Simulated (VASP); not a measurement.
A run of VASP 6.6.1 is set up as follows.

The input INCAR:

```
ALGO = Normal
EDIFF = 1E-6
EDIFFG = -0.08
ENCUT = 600
GGA = PE
IBRION = 2
ISIF = 3
ISMEAR = 0
LASPH = T
LCHARG = F
LREAL = F
LWAVE = F
NELM = 60
NSW = 36
PREC = Accurate
SIGMA = 0.15
```

KPOINTS

```
k-points
0
Gamma
  4 4 2
```

The input POSCAR:

```
Mg5SiN2
1.0
    3.8000000000      0.0000000000      0.0000000000
   -1.9000000000      3.2908965300      0.0000000000
    0.0000000000      0.0000000000      9.2000000000
Mg Si N
5 1 2
Direct
    0.3333333300      0.6666666700      0.5800000000
    0.3333333300      0.6666666700      0.1200000000
    0.6666666700      0.3333333300      0.8800000000
    0.0000000000      0.0000000000      0.2700000000
    0.0000000000      0.0000000000      0.7300000000
    0.0000000000      0.0000000000      0.0000000000
    0.3333333300      0.6666666700      0.3500000000
    0.6666666700      0.3333333300      0.6500000000
```

Potentials or basis: VASP PAW PBE potentials, release 64 (Mg, Si, N).

Run with:

```bash
$ cat potpaw_PBE.64/Mg/POTCAR potpaw_PBE.64/Si/POTCAR potpaw_PBE.64/N/POTCAR > POTCAR
$ mpirun -np 1 vasp_std > vasp.out
```

**Question.** Estimate the space group after relaxing (to 0.1 Å).

**Answer.** P3m1 (No. 156).

**Question.** What does it give for the band gap on the k mesh?

**Answer.** Zero (bands 12 and 13 overlap by 1.10 eV).

Final structure:
```cif
data_structure
_symmetry_space_group_name_H-M 'P 1'
_symmetry_Int_Tables_number 1
_cell_length_a 3.8755
_cell_length_b 3.8755
_cell_length_c 9.9958
_cell_angle_alpha 90.000
_cell_angle_beta 90.000
_cell_angle_gamma 120.000
_cell_volume 130.02
loop_
_atom_site_label
_atom_site_type_symbol
_atom_site_fract_x
_atom_site_fract_y
_atom_site_fract_z
_atom_site_occupancy
Mg1 Mg 0.33333 0.66667 0.53614 1
Mg2 Mg 0.33333 0.66667 0.12702 1
Mg3 Mg 0.66667 0.33333 0.88703 1
Mg4 Mg 0.00000 0.00000 0.31897 1
Mg5 Mg 0.00000 0.00000 0.71552 1
Si1 Si 0.00000 0.00000 0.00208 1
N1 N 0.33333 0.66667 0.33401 1
N2 N 0.66667 0.33333 0.65925 1
```

Caveat: the k points lie up to 0.47 Å⁻¹ apart in the final cell, too coarse for converged energies and pressures of a metal; the cell differs from its parent crystal (atoms taken out).

The PBE cell relaxation behind this (8 atoms in its input) took 7.2 min on one MPI rank of Intel Xeon 8259CL. The host was shared, so the time is rough.
